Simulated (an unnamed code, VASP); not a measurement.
**Na2IBr: VASP beside the unnamed code**

The input POSCAR:

```
Na2IBr
1.0
    2.1740519111      1.2551894561      7.0912738036
   -2.1740519111      1.2551894561      7.0912738036
    0.0000000000     -2.5103789123      7.0912738036
Br I Na
1 1 2
Direct
    1.0000000000      0.0000000000      0.0000000000
    0.5000000000      0.5000000000      0.5000000000
    0.2562623654      0.2562623654      0.2562623654
    0.7437376346      0.7437376346      0.7437376346
```

Contents of INCAR.step1:

```
PREC = Accurate ; ENCUT = 520
ISMEAR = 0 ; SIGMA = 0.01
LREAL = False ; LASPH = True
NELM = 80 ; NBANDS = 22
GGA = PE ; ALGO = Normal
EDIFF = 1E-4 ; LWAVE = True
LCHARG = False
```

Contents of INCAR.step2:

```
PREC = Accurate ; ENCUT = 520
EDIFF = 1E-6 ; ISMEAR = 0
SIGMA = 0.01 ; LREAL = False
LASPH = True ; NELM = 80
ALGO = Normal ; ISIF = 2
LWAVE = False ; LCHARG = False
METAGGA = R2SCAN ; LMIXTAU = True
NBANDS = 22 ; ISTART = 1
```

File KPOINTS:

```
regular mesh
0
Gamma
  6 6 6
```

Input for the unnamed code:

```yaml
crystal:
  lattice:
    - [2.1740519111, 1.2551894561, 7.0912738036]
    - [-2.1740519111, 1.2551894561, 7.0912738036]
    - [0.0, -2.5103789123, 7.0912738036]
  atoms:
    - { symbol: Br, position: [1.0, 0.0, 0.0] }
    - { symbol: I, position: [0.5, 0.5, 0.5] }
    - { symbol: Na, position: [0.2562623654, 0.2562623654, 0.2562623654] }
    - { symbol: Na, position: [0.7437376346, 0.7437376346, 0.7437376346] }
kpoints:
  mp_grid: { grid: [6, 6, 6] }
hamiltonian:
  xc: r2scan
scf:
  occupations: { method: fixed }
  n_extra_bands: 5
output:
  forces: true
  stress: true
  eigenvalues: true
```

Alike in both runs: task single point; functional r2SCAN; k mesh 6 × 6 × 6; no spin polarisation.

|  | VASP | unnamed code |
| --- | --- | --- |
| version | VASP 6.6.1 | unnamed code |
| potentials or method | VASP PAW PBE potentials, release 64 (Br, I, Na_pv) | plane waves, PAW |
| plane-wave cutoff (eV) | 520 | 500 |
| occupations | gaussian, width 0.01 eV | fixed |
| valence electrons in the cell | 28 | 42 |

VASP gave:

```
gap on the k mesh at the Fermi level (eV) : 4.13
pressure (GPa)                            : 0.5
rms of the force components (eV/Å)        : 0.006
```

Q: Which values does the unnamed code return?

A: gap on the k mesh at the Fermi level (eV): 4.12; pressure (GPa): 0.7; rms of the force components (eV/Å): 0.002.

VASP's potentials were made for PBE, not for r2SCAN. Atom by atom the forces differ by 0.003 eV/Å (rms over components). VASP's potentials hold 28 valence electrons a cell and the unnamed code's 42, so a difference there can come from the potentials and not from the codes.

Neither program's run includes spin-orbit coupling.

Time and hardware:

|  | VASP | unnamed code |
| --- | --- | --- |
| wall time | not given | 5.9 s |
| run on | 1 core | 2 threads |
| processor | Intel Xeon 6975P-C (Granite Rapids) | Arm Neoverse V2 |
| launch command | `mpirun -np 1 vasp_std > vasp.out` | `dft run input.yaml --threads 2 --pin off --max-ram 2764MiB --backend cpu --events-out ev --progress --plain --runs-dir out` |

Each run was timed once on a shared host, so it is rough. A time includes anything else that the run computed. The unnamed code was a development build.
